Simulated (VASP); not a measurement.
**Al12O: single point with LDA**

Al12O, a slab with vacuum:

```
CELL_PARAMETERS angstrom
5.63369 0.00000 0.00000
-2.81684 4.87892 0.00000
0.00000 0.00000 20.03217
ATOMIC_POSITIONS crystal
Al 0.33333 0.16667 0.19968
Al 0.33333 0.66667 0.19968
Al 0.83333 0.16667 0.19968
Al 0.83333 0.66667 0.19968
Al 0.16667 0.33333 0.31281
Al 0.16667 0.83333 0.31281
Al 0.66667 0.33333 0.31281
Al 0.66667 0.83333 0.31281
Al 0.00000 0.00000 0.42592
Al 0.00000 0.50000 0.42592
Al 0.50000 0.00000 0.42592
Al 0.50000 0.50000 0.42592
O 0.00000 0.00000 0.50830
```

```
Program                : VASP 6.6.1
Task                   : single point
Functional             : LDA
Potentials or basis    : VASP PAW LDA potentials, release 64 (Al, O)
Cutoff                 : 520 eV
k mesh                 : 6 × 6 × 1
Occupations            : gaussian, width 0.1 eV
Spin                   : no spin polarisation
Dipole correction      : yes
Further INCAR settings : ALGO = Normal; EDIFF = 1e-06; NBANDS = 33
```

```json
{
 "Largest force": "0.550 eV/Å",
 "Band gap on the k mesh": "zero (bands 21 and 22 overlap by 0.72 eV)"
}
```

Forces on the atoms (eV/Å):
```
Al   0.049  0.028 -0.164
Al   0.000  0.000 -0.142
Al  -0.049  0.028 -0.164
Al   0.000 -0.057 -0.164
Al   0.000  0.010  0.130
Al   0.009 -0.005  0.130
Al   0.000  0.000 -0.082
Al  -0.009 -0.005  0.130
Al   0.000  0.000 -0.550
Al   0.080  0.046  0.213
Al   0.000 -0.093  0.213
Al  -0.080  0.046  0.213
O    0.000  0.000  0.234
```

Levels at points of the mesh, in eV from the Fermi level:
```
           k point  band 18  band 19  band 20  band 21  band 22  band 23  band 24  band 25
(0.00, 0.00, 0.00)    -1.80    -1.52    -1.52    -0.18    -0.18    -0.14     0.49     0.49
(0.50, 0.00, 0.00)    -0.72    -0.44    -0.39    -0.09     0.03     1.03     1.26     1.57
```

It took 2.5 min on 1 thread of Intel(R) Xeon(R) 6975P-C (Granite Rapids) (shared host), peak memory 0.47 GiB.
